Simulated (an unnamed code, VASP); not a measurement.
Ir: VASP beside the unnamed code

The input POSCAR:

```
Ir
1.0
    0.0000000000      2.0156850000      1.8237150000
    2.0156850000      0.0000000000      1.8237150000
    2.0156850000      2.0156850000      0.0000000000
Ir
1
Direct
    0.0000000000      0.0000000000      0.0000000000
```

File INCAR.step1:

```
SYSTEM = Ir
PREC = Accurate
ENCUT = 520
ISMEAR = 0
SIGMA = 0.15
LREAL = .FALSE.
LASPH = .TRUE.
NELM = 80
NBANDS = 10
GGA = PE
ALGO = Normal
EDIFF = 1E-4
LWAVE = .TRUE.
LCHARG = .FALSE.
```

INCAR.step2

```
SYSTEM = Ir
PREC = Accurate
ENCUT = 520
EDIFF = 1E-7
ISMEAR = 0
SIGMA = 0.15
LREAL = .FALSE.
LASPH = .TRUE.
NELM = 80
ALGO = Normal
ISIF = 2
LWAVE = .FALSE.
LCHARG = .TRUE.
METAGGA = R2SCAN
LMIXTAU = .TRUE.
LELF = .TRUE.
LVHAR = .TRUE.
NBANDS = 10
ISTART = 1
```

The input KPOINTS:

```
Automatic mesh
0
G
  22 22 22
  0 0 0
```

Input for the unnamed code:

```yaml
crystal:
  lattice:
    - [0.0, 2.015685, 1.823715]
    - [2.015685, 0.0, 1.823715]
    - [2.015685, 2.015685, 0.0]
  atoms:
    - { symbol: Ir, position: [0.0, 0.0, 0.0] }
basis:
  ecutwfc: 500
kpoints:
  mp_grid: { grid: [22, 22, 22] }
hamiltonian:
  xc: r2scan
scf:
  occupations: { method: gaussian, width: 0.15 }
output:
  forces: true
  stress: true
  eigenvalues: true
```

Change from the starting cell: strain +0.050 along x and y, -0.050 along z, atoms carried along.

Alike in both runs: task single point; functional r2SCAN; k mesh 22 × 22 × 22; occupations gaussian, width 0.15 eV; no spin polarisation.

|  | VASP | unnamed code |
| --- | --- | --- |
| version | VASP 6.6.1 | unnamed code |
| potentials or method | VASP PAW PBE potentials, release 64 (Ir) | scalar-relativistic, plane waves, PAW |
| plane-wave cutoff (eV) | 520 | 500 |
| valence electrons in the cell | 9 | 17 |

VASP gave:

- gap on the k mesh at the Fermi level (eV): none
- pressure (GPa): -10.4
- traceless stress, the component that is largest in VASP (GPa): 20.41

Which values does the unnamed code return?

gap on the k mesh at the Fermi level (eV): none; pressure (GPa): -12.4; traceless stress, the component that is largest in VASP (GPa): 20.44.

VASP's potentials were made for PBE, not for r2SCAN. A gap of «none» marks a metal or a gap that the smearing closes. VASP's potentials hold 9 valence electrons a cell and the unnamed code's 17, so a difference there can come from the potentials and not from the codes.

Spin-orbit coupling is off throughout.

Cost of the runs:

|  | VASP | unnamed code |
| --- | --- | --- |
| wall time | not given | 16 s |
| run on | 1 core | 1 thread |
| processor | Intel Xeon Platinum 8375C (Ice Lake) | AMD EPYC 7R43 (Zen 3) |
| launch command | `mpirun -np 1 vasp_std > vasp.out` | `dft run input.yaml --threads 1 --pin off --max-ram 2560MiB --backend cpu --events-out ev --progress --plain --runs-dir out` |

Each run was timed once on a shared host, so it is rough. A time includes anything else that the run computed. The unnamed code was a development build. These times show the scale of the cost.
